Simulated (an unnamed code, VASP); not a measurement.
One calculation of W, two programs

```
W
1.0
     2.59273    0.00000    0.00000
     0.00000    2.59273    0.00000
     0.00000    0.00000    2.59273
W
1
Cartesian
  0.0000 0.0000 0.0000
```

Alike in both runs: functional LDA; k mesh 12 × 12 × 12; occupations fermi-dirac, width 0.1 eV; no spin polarisation.

The unnamed code relaxed the structure, and its values are those at the end. VASP's run is a single point on that final structure, the one shown.

|  | VASP | unnamed code |
| --- | --- | --- |
| version | VASP 6.6.1 | unnamed code |
| potentials or method | VASP PAW LDA potentials, release 64 (W_sv), cutoff 520 eV | plane waves (420 eV) with PAW, scalar-relativistic |
| valence electrons in the cell | 14 | 14 |

|  | VASP | unnamed code | unnamed code less VASP |
| --- | --- | --- | --- |
| pressure (GPa) | 1.6 | 0.0 | -1.65 |

LDA's correlation is that of Perdew and Zunger in VASP and of Perdew and Wang (1992) in the unnamed code.

Spin-orbit coupling is off throughout.

How long it took:

|  | unnamed code | VASP |
| --- | --- | --- |
| wall time | 1.5 s | not given |
| run on | 2 threads | 1 core |
| processor | Intel Xeon Platinum 8559C (Emerald Rapids) | Intel Xeon 6975P-C (Granite Rapids) |
| launch command | not recorded | `mpirun -np 1 vasp_std > vasp.out` |

Each time is that of a single run on a host shared with other jobs, which can slow it. The unnamed code's time covers its whole relaxation, of 5 steps. The unnamed code was a development build.
